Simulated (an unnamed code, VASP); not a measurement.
MgCd2O3: VASP beside the unnamed code

File POSCAR:

```
MgCd2O3
1.0
    5.3188020547     -3.0659003670      0.0000000000
    5.3188020547      3.0659003670      0.0000000000
    0.0000000000      0.0000000000      5.5609644282
Mg Cd O
2 4 6
Direct
    0.8390881793      0.1609118207      0.0041892400
    0.1609118207      0.8390881793      0.5041892400
    0.5096486675      0.1648678958      0.4962052992
    0.8351321042      0.4903513325      0.4962052992
    0.4903513325      0.8351321042      0.9962052992
    0.1648678958      0.5096486675      0.9962052992
    0.5254864112      0.1675202091      0.9009977014
    0.8324797909      0.4745135888      0.9009977014
    0.8634873153      0.1365126847      0.3614047590
    0.1675202091      0.5254864112      0.4009977014
    0.4745135888      0.8324797909      0.4009977014
    0.1365126847      0.8634873153      0.8614047590
```

Contents of INCAR.step1:

```
  PREC = Accurate
  ENCUT = 520
  ISMEAR = 0
  SIGMA = 0.02
  LREAL = False
  LASPH = True
  NELM = 80
  NBANDS = 56
  GGA = PE
  ALGO = Normal
  EDIFF = 1E-4
  LWAVE = True
  LCHARG = False
```

File INCAR.step2:

```
  PREC = Accurate
  ENCUT = 520
  EDIFF = 1E-7
  ISMEAR = 0
  SIGMA = 0.02
  LREAL = False
  LASPH = True
  NELM = 80
  ALGO = Normal
  ISIF = 2
  LWAVE = False
  LCHARG = False
  METAGGA = R2SCAN
  LMIXTAU = True
  NBANDS = 56
  ISTART = 1
```

Contents of KPOINTS:

```
Automatic mesh
0
Gamma
  6 6 6
```

Input for the unnamed code:

```yaml
crystal:
  lattice:
    - [5.3188020547, -3.065900367, 0.0]
    - [5.3188020547, 3.065900367, 0.0]
    - [0.0, 0.0, 5.5609644282]
  atoms:
    - { symbol: Mg, position: [0.8390881793, 0.1609118207, 0.00418924] }
    - { symbol: Mg, position: [0.1609118207, 0.8390881793, 0.50418924] }
    - { symbol: Cd, position: [0.5096486675, 0.1648678958, 0.4962052992] }
    - { symbol: Cd, position: [0.8351321042, 0.4903513325, 0.4962052992] }
    - { symbol: Cd, position: [0.4903513325, 0.8351321042, 0.9962052992] }
    - { symbol: Cd, position: [0.1648678958, 0.5096486675, 0.9962052992] }
    - { symbol: O, position: [0.5254864112, 0.1675202091, 0.9009977014] }
    - { symbol: O, position: [0.8324797909, 0.4745135888, 0.9009977014] }
    - { symbol: O, position: [0.8634873153, 0.1365126847, 0.361404759] }
    - { symbol: O, position: [0.1675202091, 0.5254864112, 0.4009977014] }
    - { symbol: O, position: [0.4745135888, 0.8324797909, 0.4009977014] }
    - { symbol: O, position: [0.1365126847, 0.8634873153, 0.861404759] }
basis:
  ecutwfc: 500
kpoints:
  mp_grid: { grid: [6, 6, 6] }
  band_path:
    path:
      - [[0.0, 0.0, 0.0], [0.5, 0.5, 0.0], [0.33306698, 0.66693302, 0.0]]
      - [[-0.33306698, 0.33306698, 0.0], [0.0, 0.0, 0.0], [0.0, 0.0, 0.5], [-0.33306698, 0.33306698, 0.5]]
      - [[0.33306698, 0.66693302, 0.5], [0.5, 0.5, 0.5], [0.5, 0.5, 0.0]]
      - [[0.0, 0.0, 0.0], [0.0, 0.5, 0.0], [0.0, 0.5, 0.5], [0.0, 0.0, 0.5], [0.5, 0.5, 0.5]]
    npoints: 10
hamiltonian:
  xc: r2scan
scf:
  occupations: { method: gaussian, width: 0.02 }
  n_extra_bands: 30
output:
  forces: true
  stress: true
  eigenvalues: true
  populations: true
  dos: { projected: true, de: 0.02, nscf_kmesh: { grid: [9, 9, 9] } }
  bader: false
  write_density: true
  write_potential: true
  elf: true
  volumetric_format: npy
```

Alike in both runs: task single point; functional r2SCAN; k mesh 6 × 6 × 6; occupations gaussian, width 0.02 eV; no spin polarisation.

|  | VASP | unnamed code |
| --- | --- | --- |
| version | VASP 6.6.1 | unnamed code |
| potentials or method | VASP PAW PBE potentials, release 64 (Mg, Cd, O) | scalar-relativistic, plane waves, PAW |
| plane-wave cutoff (eV) | 520 | 500 |
| valence electrons in the cell | 88 | 136 |

The unnamed code gave:

* gap on the k mesh at the Fermi level (eV): 1.23
* least direct gap on the mesh (eV): 1.23
* pressure (GPa): -3.7
* traceless stress, the component that is largest in VASP (GPa): -0.09
* rms of the force components (eV/Å): 0.015

Question: What did VASP give for the same quantities?

Answer: gap on the k mesh at the Fermi level (eV): 1.22; least direct gap on the mesh (eV): 1.22; pressure (GPa): -3.0; traceless stress, the component that is largest in VASP (GPa): -0.15; rms of the force components (eV/Å): 0.042.

VASP's potentials were made for PBE, not for r2SCAN. Atom by atom the forces differ by 0.055 eV/Å (rms over components). With one functional, cell and mesh, what is left measures potentials, basis and numerics. VASP's potentials hold 88 valence electrons a cell and the unnamed code's 136, so a difference there can come from the potentials and not from the codes.

How long it took:

- unnamed code: 17 min of wall time on 1 thread of an Intel Xeon at 2.5 GHz (Skylake/Cascade Lake), started by `dft run input.yaml --threads 1 --pin off --max-ram 2560MiB --backend cpu --events-out ev --progress --plain --runs-dir out`.

Each run was timed once on a shared host, so it is rough. A time includes anything else that the run computed. The unnamed code was a development build. These times show the scale of the cost.
